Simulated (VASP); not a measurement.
# Sn2H3Br (P6/mmm) in VASP: relaxation of cell and atoms with PBE

Aim: the relaxation of cell and atoms of Sn2H3Br with PBE.

Everything below comes from runs of VASP 6.6.1. Logs are shortened: lines on timing, memory, paths and dates and some standing lists are left out, and cuts for length are marked.

## (1) The cell of the first run

Symmetry: P6/mmm, No. 191, hexagonal system. Conventional cell: a = 6.006 Å, b = 6.006 Å, c = 3.530 Å, α = 90.00°, β = 90.00°, γ = 120.00°. Within 3.3 Å of Sn (site symmetry -6m2) lie 6 H at 2.47 Å. H (site symmetry mmm) has 4 Sn at 2.47 Å and 4 H at 3.00 Å within 3.3 Å. Within 4.6 Å of Br (site symmetry 6/mmm) lie 6 Sn at 3.47 Å and 12 H at 3.48 Å and 2 Br at 3.53 Å.

The cell was generated, and may not be a known phase.

## (2) Relaxation of cell and atoms, PBE

INCAR reads:

```
PREC = Accurate
ENCUT = 500
EDIFF = 1E-7
ISMEAR = 0
SIGMA = 0.15
LREAL = False
LASPH = True
NELM = 120
ALGO = Normal
ISIF = 3
LWAVE = False
LCHARG = False
GGA = PE
IBRION = 2
NSW = 36
EDIFFG = -0.08
GGA_COMPAT = False
NELMIN = 4
```

KPOINTS reads:

```
regular mesh
0
Gamma
  3 3 3
```

POSCAR reads:

```
Sn2H3Br
1.0
    6.0057612900      0.0000000000      0.0000000000
   -3.0028806500      5.2011418500      0.0000000000
    0.0000000000      0.0000000000      3.5302488800
Sn H Br
2 3 1
Direct
    0.3333333300      0.6666666700      0.5000000000
    0.6666666700      0.3333333300      0.5000000000
    0.0000000000      0.5000000000      0.0000000000
    0.5000000000      0.0000000000      0.0000000000
    0.5000000000      0.5000000000      0.0000000000
    0.0000000000      0.0000000000      0.5000000000
```

Potentials or basis: VASP PAW PBE potentials, release 64 (Sn_d, H, Br).

Command:

```bash
$ cat potpaw_PBE.64/Sn_d/POTCAR potpaw_PBE.64/H/POTCAR potpaw_PBE.64/Br/POTCAR > POTCAR
$ mpirun -np 1 vasp_std > vasp.out
```

OUTCAR:

```text
PREC = Accurate
   ENCUT = 500
   EDIFF = 1E-7
   ISMEAR = 0
   LREAL = False
   LASPH = True
   NELM = 120
   ISIF = 3
   GGA = PE
   IBRION = 2
   NSW = 36
   EDIFFG = -0.08
   NELMIN = 4

 ion  position               nearest neighbor table
   1  0.333  0.667  0.500-   2 3.47   2 3.47   2 3.47
   2  0.667  0.333  0.500-   1 3.47   1 3.47   1 3.47
   3  0.000  0.500  0.000-
   4  0.500  0.000  0.000-
   5  0.500  0.500  0.000-
   6  0.000  0.000  0.500-

  LATTYP: Found a hexagonal cell.
 ALAT       =     6.0057612900
 C/A-ratio  =     0.5878103890

  Lattice vectors:

 A1 = (   6.0057612900,   0.0000000000,   0.0000000000)
 A2 = (  -3.0028806500,   5.2011418500,   0.0000000000)
 A3 = (   0.0000000000,   0.0000000000,   3.5302488800)

Analysis of symmetry for initial positions (statically):
=====================================================================
 Subroutine PRICEL returns:
 Original cell was already a primitive cell.

 Routine SETGRP: Setting up the symmetry group for a
 hexagonal supercell.

 Subroutine GETGRP returns: Found 24 space group operations
 (whereof 24 operations were pure point group operations)
 out of a pool of 24 trial point group operations.

The static configuration has the point symmetry D_6h.

Analysis of symmetry for dynamics (positions and initial velocities):
=====================================================================
 Subroutine PRICEL returns:
 Original cell was already a primitive cell.

 Routine SETGRP: Setting up the symmetry group for a
 hexagonal supercell.

 Subroutine GETGRP returns: Found 24 space group operations
 (whereof 24 operations were pure point group operations)
 out of a pool of 24 trial point group operations.

The dynamic configuration has the point symmetry D_6h.

 Subroutine INISYM returns: Found 24 space group operations
 (whereof 24 operations are pure point group operations),
 and found     1 'primitive' translations

----------------------------------------------------------------------------------------

                                     Primitive cell

  volume of cell :     110.2737

  direct lattice vectors                    reciprocal lattice vectors
     6.005761290  0.000000000  0.000000000     0.166506784  0.096132737  0.000000000
    -3.002880650  5.201141850  0.000000000     0.000000000  0.192265473  0.000000000
     0.000000000  0.000000000  3.530248880     0.000000000  0.000000000  0.283266148

  length of vectors
     6.005761290  6.005761296  3.530248880     0.192265474  0.192265473  0.283266148

  position of ions in fractional coordinates (direct lattice)
     0.333333330  0.666666670  0.500000000
     0.666666670  0.333333330  0.500000000
     0.000000000  0.500000000  0.000000000
     0.500000000  0.000000000  0.000000000
     0.500000000  0.500000000  0.000000000
     0.000000000  0.000000000  0.500000000

  ion indices of the primitive-cell ions
   primitive index   ion index
                 1           1
                 2           2
                 3           3
                 4           4
                 5           5
                 6           6

----------------------------------------------------------------------------------------

 KPOINTS: regular mesh

Automatic generation of k-mesh.
 Grid dimensions read from file:
 generate k-points for:    3    3    3

 Generating k-lattice:

  Cartesian coordinates                     Fractional coordinates (reciprocal lattice)
     0.055502261  0.032044246  0.000000000     0.333333333  0.000000000  0.000000000
     0.000000000  0.064088491  0.000000000     0.000000000  0.333333333  0.000000000
     0.000000000  0.000000000  0.094422049     0.000000000  0.000000000  0.333333333

  Length of vectors
     0.064088491  0.064088491  0.094422049

  Shift w.r.t. Gamma in fractional coordinates (k-lattice)
     0.000000000  0.000000000  0.000000000

 Subroutine IBZKPT returns following result:
 ===========================================

 Found      6 irreducible k-points:

 Following reciprocal coordinates:
            Coordinates               Weight
  0.000000  0.000000  0.000000      1.000000
  0.333333  0.000000  0.000000      6.000000
  0.333333  0.333333  0.000000      2.000000
  0.000000  0.000000  0.333333      2.000000
  0.333333  0.000000  0.333333     12.000000
  0.333333  0.333333  0.333333      4.000000
   k-points           NKPTS =      6   k-points in BZ     NKDIM =      6   number of bands    NBANDS=     23
   number of dos      NEDOS =    301   number of ions     NIONS =      6
   total plane-waves  NPLWV =  64512
   dimension x,y,z NGX =    48 NGY =   48 NGZ =   28
   dimension x,y,z NGXF=    96 NGYF=   96 NGZF=   56
   ions per type =               2   3   1
   NGX,Y,Z   is equivalent  to a cutoff of  13.29, 13.29, 13.19 a.u.
   NGXF,Y,Z  is equivalent  to a cutoff of  26.57, 26.57, 26.37 a.u.
 SYSTEM =  unknown system
   PREC   = accura    normal or accurate (medium, high low for compatibility)
   ISTART =      0    job   : 0-new  1-cont  2-samecut
   ICHARG =      2    charge: 1-file 2-atom 10-const
   ISPIN  =      1    spin polarized calculation?
   LNONCOLLINEAR =      F non collinear calculations
   LSORBIT =      F    spin-orbit coupling
   LASPH  =      T    aspherical Exc in radial PAW
   ENCUT  =  500.0 eV  36.75 Ry    6.06 a.u.  10.95 10.95  6.44*2*pi/ulx,y,z
   NELM   =    120;   NELMIN=  4; NELMDL= -5     # of ELM steps
   EDIFF  = 0.1E-06   stopping-criterion for ELM
   LREAL  =      F    real-space projection
   EDIFFG = -.8E-01   stopping-criterion for IOM
   NSW    =     36    number of steps for IOM
   IBRION =      2    ionic relax: 0-MD 1-quasi-New 2-CG
   NFREE  =      1    steps in history (QN), initial steepest desc. (CG)
   ISIF   =      3    stress and relaxation
   ISYM   =      2    0-nonsym 1-usesym 2-fastsym
   POTIM  = 0.5000    time-step for ionic-motion
   TEBEG  =    0.0;   TEEND  =   0.0 temperature during run
   PSTRESS=    0.0 pullay stress
   NELECT =      38.0000    total number of electrons
   NUPDOWN=      -1.0000    fix difference up-down
   EMIN   =  10.00;   EMAX   =-10.00  energy-range for DOS
   EFERMI =   0.00;   METHOD = LEGACY
   ISMEAR =     0;   SIGMA  =   0.15  broadening in eV -4-tet -1-fermi 0-gaus
   EFERMI_NEDOS =   21; number of points for ismear=-14 and -15
   IALGO  =     38    algorithm
   IMIX   =      4    mixing-type and parameters
     AMIX     =   0.40;   BMIX     =  1.00
     AMIX_MAG =   1.60;   BMIX_MAG =  1.00
  volume/ion in A,a.u.               =      18.38       124.03
  Fermi-wavevector in a.u.,A,eV,Ry     =   1.147745  2.168923 17.923201  1.317318
  Thomas-Fermi vector in A             =   2.284423
   LORBIT       =      0    0 simple, 1 ext, 2 COOP (PROOUT), +10 PAW based schemes
   GGA     = PE    functional components
   LHFCALC =     F    Hartree Fock is set to
   AEXX    =    0.0000 exact exchange contribution
   IVDW    =     0    specifies the selected vdW correction
   LEPSILON=     F    determine dielectric tensor
   LRPA    =     F    only Hartree local field effects (RPA)
 conjugate gradient relaxation of ions
 non-spin polarized calculation
 Gauss-broadening in eV      SIGMA  =   0.15
  energy-cutoff  :      500.00
  volume of cell :      110.27
 maximum number of plane-waves:      2813
 NGX is ok and might be reduce to    48

--------------------------------------- Ionic step        1  -------------------------------------------

 number of electron      38.0000014 magnetization

 Free energy of the ion-electron system (eV)
  ---------------------------------------------------
  ext. energy  EPLUGINS =         0.00000000
  ---------------------------------------------------
  free energy    TOTEN  =       -17.70762988 eV

  energy without entropy =      -17.66921710  energy(sigma->0) =      -17.68842349

 E-fermi :   4.0278     XC(G=0):  -9.0991

 val. band max:        4.0071266770   @ k =   0.3333   0.0000   0.3333
 cond. band min:       4.2712779188   @ k =   0.3333   0.0000   0.0000
 fundamental gap:      0.2641512418
 Fermi energy:         4.0278226526

 k-point     1 :       0.0000    0.0000    0.0000
  band No.  band energies     occupation
      1     -18.0583      2.00000
      2     -18.0583      2.00000
      3     -18.0453      2.00000
      4     -18.0195      2.00000
      5     -18.0195      2.00000
      6     -18.0020      2.00000
[... 15 lines left out ...]
     22       7.1000      0.00000
     23       8.2138      0.00000

 k-point     2 :       0.3333    0.0000    0.0000
  band No.  band energies     occupation
      1     -18.0714      2.00000
      2     -18.0676      2.00000
      3     -18.0460      2.00000
      4     -18.0095      2.00000
      5     -18.0058      2.00000
      6     -18.0020      2.00000
[... 15 lines left out ...]
     22       7.2980      0.00000
     23       7.9447      0.00000
[... 235 lines left out ...]
 VOLUME and BASIS-vectors are now :
 -----------------------------------------------------------------------------
  energy-cutoff  :      500.00
  volume of cell :       96.51
      direct lattice vectors                 reciprocal lattice vectors
     5.779704507  0.000000000  0.000000000     0.173019226  0.099892697  0.000000000
    -2.889852258  5.005370933  0.000000000    -0.000000000  0.199785393  0.000000000
     0.000000000 -0.000000000  3.335892315     0.000000000 -0.000000000  0.299769868

 POSITION                                       TOTAL-FORCE (eV/Angst)
 -----------------------------------------------------------------------------------
     -0.00000      3.33691      1.66795        -0.000000      0.000000     -0.000000
      2.88985      1.66846      1.66795         0.000000     -0.000000      0.000000
     -1.44493      2.50269      0.00000         0.000000      0.000000      0.000000
      2.88985      0.00000      0.00000         0.000000      0.000000      0.000000
      1.44493      2.50269      0.00000         0.000000      0.000000      0.000000
      0.00000     -0.00000      1.66795         0.000000      0.000000      0.000000
 -----------------------------------------------------------------------------------
    total drift:                               -0.000000      0.000000      0.000000

  FREE ENERGIE OF THE ION-ELECTRON SYSTEM (eV)
  ---------------------------------------------------
  free  energy   TOTEN  =       -17.9723671660 eV

  energy  without entropy=      -17.9355779494  energy(sigma->0) =      -17.95397256

--------------------------------------- Ionic step        5  -------------------------------------------

 number of electron      38.0000002 magnetization

 Free energy of the ion-electron system (eV)
  ---------------------------------------------------
  ext. energy  EPLUGINS =         0.00000000
  ---------------------------------------------------
  free energy    TOTEN  =       -17.97580961 eV

  energy without entropy =      -17.93902016  energy(sigma->0) =      -17.95741489

 E-fermi :   5.3695     XC(G=0):  -9.6979

 val. band max:        5.3471408981   @ k =   0.3333   0.0000   0.3333
 cond. band min:       5.8606279433   @ k =   0.3333   0.3333   0.3333
 fundamental gap:      0.5134870452
 Fermi energy:         5.3694599671

 k-point     1 :       0.0000    0.0000    0.0000
  band No.  band energies     occupation
      1     -16.6557      2.00000
      2     -16.6392      2.00000
      3     -16.6392      2.00000
      4     -16.5898      2.00000
      5     -16.5814      2.00000
      6     -16.5814      2.00000
[... 15 lines left out ...]
     22       9.0446      0.00000
     23      10.1053      0.00000

 k-point     2 :       0.3333    0.0000    0.0000
  band No.  band energies     occupation
      1     -16.6609      2.00000
      2     -16.6604      2.00000
      3     -16.6475      2.00000
      4     -16.5927      2.00000
      5     -16.5648      2.00000
      6     -16.5586      2.00000
[... 15 lines left out ...]
     22       9.2385      0.00000
     23       9.9280      0.00000
[... 107 lines left out ...]
  FORCE on cell =-STRESS in cart. coord.  units (eV):
  Direction    XX          YY          ZZ          XY          YZ          ZX
  --------------------------------------------------------------------------------------
  -------------------------------------------------------------------------------------
  Total       -0.0359431     -0.0359431      0.0788697      0.0000000      0.0000000      0.0000000
  in kB       -0.5991565     -0.5991565      1.3147255      0.0000000      0.0000000      0.0000000
  external PRESSURE =       0.0388042 kB  Pullay stress =       0.0000000 kB

 VOLUME and BASIS-vectors are now :
 -----------------------------------------------------------------------------
  energy-cutoff  :      500.00
  volume of cell :       96.11
      direct lattice vectors                 reciprocal lattice vectors
     5.755151450  0.000000000  0.000000000     0.173757373  0.100318866  0.000000000
    -2.877575730  4.984107362  0.000000000    -0.000000000  0.200637733  0.000000000
    -0.000000000 -0.000000000  3.350745772     0.000000000 -0.000000000  0.298441024

 POSITION                                       TOTAL-FORCE (eV/Angst)
 -----------------------------------------------------------------------------------
     -0.00000      3.32274      1.67537         0.000000     -0.000000      0.000000
      2.87758      1.66137      1.67537        -0.000000     -0.000000      0.000000
     -1.43879      2.49205      0.00000        -0.000000      0.000000      0.000000
      2.87758      0.00000      0.00000        -0.000000      0.000000      0.000000
      1.43879      2.49205      0.00000        -0.000000      0.000000      0.000000
      0.00000     -0.00000      1.67537        -0.000000      0.000000      0.000000
 -----------------------------------------------------------------------------------
    total drift:                               -0.000000      0.000000      0.000000

  FREE ENERGIE OF THE ION-ELECTRON SYSTEM (eV)
  ---------------------------------------------------
  free  energy   TOTEN  =       -17.9758096123 eV

  energy  without entropy=      -17.9390201588  energy(sigma->0) =      -17.95741489

 reached required accuracy - stopping structural energy minimisation
```

Run time: 2.6 min. Hardware: 1 thread of Intel Xeon (Emerald Rapids), shared host; peak memory 0.25 GiB.

Results:

* Free energy: -17.9758 eV
* Relaxed volume: 16.02 Å³/atom
* Relaxed cell: a = 5.755 Å, b = 5.755 Å, c = 3.351 Å, α = 90.00°, β = 90.00°, γ = 120.00°
* Space group after relaxing (to 0.1 Å): P6/mmm (No. 191)
* Energy gained by relaxing: 44.7 meV/atom
* Ionic steps: 5
* Pressure after relaxing: 0.0 GPa
* Band gap on the k mesh: zero (bands 19 and 20 overlap by 2.16 eV)

Step by step:
```
step  energy change (eV)  largest force (eV/Å)  pressure (GPa)  volume (Å³)
   1              0.0000                0.0000           -5.26       110.27
   2             -0.2331                0.0000           -2.24       100.91
   3             -0.2645                0.0000           -0.34        96.88
   4             -0.2647                0.0000           -0.14        96.51
   5             -0.2682                0.0000            0.00        96.11
```

Final structure:
```
Sn H Br
1.0
     5.75515    0.00000    0.00000
    -2.87758    4.98411    0.00000
     0.00000    0.00000    3.35075
Sn H Br
2 3 1
Direct
  0.33333 0.66667 0.50000
  0.66667 0.33333 0.50000
  0.00000 0.50000 0.00000
  0.50000 0.00000 0.00000
  0.50000 0.50000 0.00000
  0.00000 0.00000 0.50000
```

Levels at points of the mesh, in eV from the Fermi level:
```
           k point  band 16  band 17  band 18  band 19  band 20  band 21  band 22  band 23
(0.00, 0.00, 0.00)    -4.12    -4.12    -0.76     2.14     3.31     3.31     3.68     4.74
```

Caveat: the k points lie up to 0.63 Å⁻¹ apart in the final cell, too coarse for converged energies and pressures of a metal; spin-orbit coupling is left out, which moves the levels of the heavy elements.

The gap in the log of VASP goes by the Fermi energy; the results here count the filled bands.